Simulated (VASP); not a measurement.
A run of VASP 6.6.1:

POSCAR

```
Fe3Br
1.0
    4.0580000000      0.0000000000      0.0000000000
    0.0000000000      4.0580000000      0.0000000000
    0.0000000000      0.0000000000      4.0580000000
Fe Br
3 1
Direct
    0.0000000000      0.5000000000      0.5000000000
    0.5000000000      0.0000000000      0.5000000000
    0.5000000000      0.5000000000      0.0000000000
    0.0000000000      0.0000000000      0.0000000000
```

INCAR.step1

```
ALGO = Normal
EDIFF = 1E-5
ENCUT = 660
GGA = PE
GGA_COMPAT = F
ISMEAR = -1
LASPH = T
LCHARG = F
LREAL = F
LWAVE = T
NBANDS = 24
NELM = 120
PREC = Accurate
SIGMA = 0.0261
```

The input INCAR.step2:

```
ALGO = Normal
EDIFF = 1E-6
ENCUT = 660
GGA_COMPAT = F
ISIF = 2
ISMEAR = -1
ISTART = 1
LASPH = T
LCHARG = F
LMIXTAU = T
LREAL = F
LWAVE = F
METAGGA = R2SCAN
NBANDS = 24
NELM = 120
PREC = Accurate
SIGMA = 0.0261
```

The input KPOINTS:

```
k-points
0
Gamma
  8 8 8
```

Potentials or basis: VASP PAW PBE potentials, release 64 (Fe, Br).

Command:

```bash
$ cat potpaw_PBE.64/Fe/POTCAR potpaw_PBE.64/Br/POTCAR > POTCAR
$ cp INCAR.step1 INCAR
$ mpirun -np 1 vasp_std > vasp.out
$ cp INCAR.step2 INCAR
$ mpirun -np 1 vasp_std > vasp.out
```

Hardware: 1 thread of Intel Xeon 8481C (shared host).

How long does it take, and how much memory?

It took 7.4 min on 1 thread of Intel Xeon 8481C (shared host), peak memory 0.26 GiB. Counts: k points 35.
